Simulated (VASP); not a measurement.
A run of VASP 6.6.1 is set up as follows.

The input INCAR:

```
SYSTEM = Cs2LiSbCl6
PREC = Accurate
ENCUT = 600
EDIFF = 1E-6
ISMEAR = 0
SIGMA = 0.05
LREAL = .False.
LASPH = .True.
NELM = 100
ALGO = Normal
ISIF = 3
LWAVE = .False.
LCHARG = .False.
GGA = PS
IBRION = 2
NSW = 100
EDIFFG = -0.008
```

KPOINTS

```
regular mesh
0
Gamma
  4 4 4
  0 0 0
```

The input POSCAR:

```
Cs2LiSbCl6
1.0
    0.0000000000      5.2046216727      5.2046216727
    5.2046216727      0.0000000000      5.2046216727
    5.2046216727      5.2046216727      0.0000000000
Cs Li Sb Cl
2 1 1 6
Direct
    0.7500000000      0.7500000000      0.7500000000
    0.2500000000      0.2500000000      0.2500000000
    0.5000000000      0.5000000000      0.5000000000
    0.0000000000      0.0000000000      0.0000000000
    0.7321569218      0.2678430782      0.2390225396
    0.2534328089      0.2534328089      0.7465671911
    0.2678430782      0.7321569218      0.7609774604
    0.2390225396      0.7609774604      0.2678430782
    0.7609774604      0.2390225396      0.7321569218
    0.7465671911      0.7465671911      0.2534328089
```

Potentials or basis: VASP PAW PBE potentials, release 64 (Cs_sv, Li_sv, Sb, Cl).

Command:

```sh
$ cat potpaw_PBE.64/Cs_sv/POTCAR potpaw_PBE.64/Li_sv/POTCAR potpaw_PBE.64/Sb/POTCAR potpaw_PBE.64/Cl/POTCAR > POTCAR
$ mpirun -np 1 vasp_std > vasp.out
```

Question: Predict the space group after relaxing (to 0.1 Å).

Answer: Fm-3m (No. 225).

Question: Predict the relaxed volume.

Answer: 28.16 Å³/atom.

The path:
| step | energy change (eV) | largest force (eV/Å) | pressure (GPa) | volume (Å³) |
| --- | --- | --- | --- | --- |
| 1 | 0.0000 | 0.0419 | -0.06 | 281.97 |
| 2 | -0.0005 | 0.0311 | 0.01 | 281.56 |
| 3 | -0.0006 | 0.0333 | 0.06 | 281.23 |
| 4 | -0.0010 | 0.0323 | 0.03 | 281.46 |
| 5 | -0.0016 | 0.0324 | -0.04 | 282.14 |
| 6 | -0.0020 | 0.0280 | -0.04 | 282.13 |
| 7 | -0.0030 | 0.0242 | -0.03 | 282.12 |
| 8 | -0.0040 | 0.0457 | -0.01 | 282.08 |
| 9 | -0.0041 | 0.0643 | -0.01 | 282.06 |
| 10 | -0.0044 | 0.0624 | -0.01 | 282.02 |
| 11 | -0.0053 | 0.0583 | 0.00 | 281.90 |
| 12 | -0.0063 | 0.0499 | 0.00 | 281.64 |
| 13 | -0.0059 | 0.0369 | 0.02 | 281.14 |
| 14 | -0.0066 | 0.0430 | 0.01 | 281.44 |
| 15 | -0.0072 | 0.0275 | 0.00 | 281.54 |
| 16 | -0.0080 | 0.0053 | -0.02 | 281.75 |
| 17 | -0.0074 | 0.0663 | -0.06 | 282.18 |
| 18 | -0.0081 | 0.0241 | -0.03 | 281.88 |
| 19 | -0.0085 | 0.0168 | -0.02 | 281.78 |
| 20 | -0.0089 | 0.0132 | 0.00 | 281.62 |
| 21 | -0.0089 | 0.0176 | 0.04 | 281.31 |
| 22 | -0.0090 | 0.0153 | 0.02 | 281.46 |
| 23 | -0.0090 | 0.0157 | 0.02 | 281.44 |
| 24 | -0.0090 | 0.0053 | -0.01 | 281.62 |

Caveat: the cutoff is under 1.25 times the usual one of these potentials, so pressure, stress and relaxed cells hold a basis-set (Pulay) error; the PAW data sets were made with another functional, which shifts forces and pressure a little.

Cost: the PBEsol cell relaxation behind this (10 atoms in its input) took 47 min of wall time on one MPI rank of Intel Xeon Platinum 8259CL (Skylake/Cascade Lake). The host was shared with other jobs, which can slow a run.
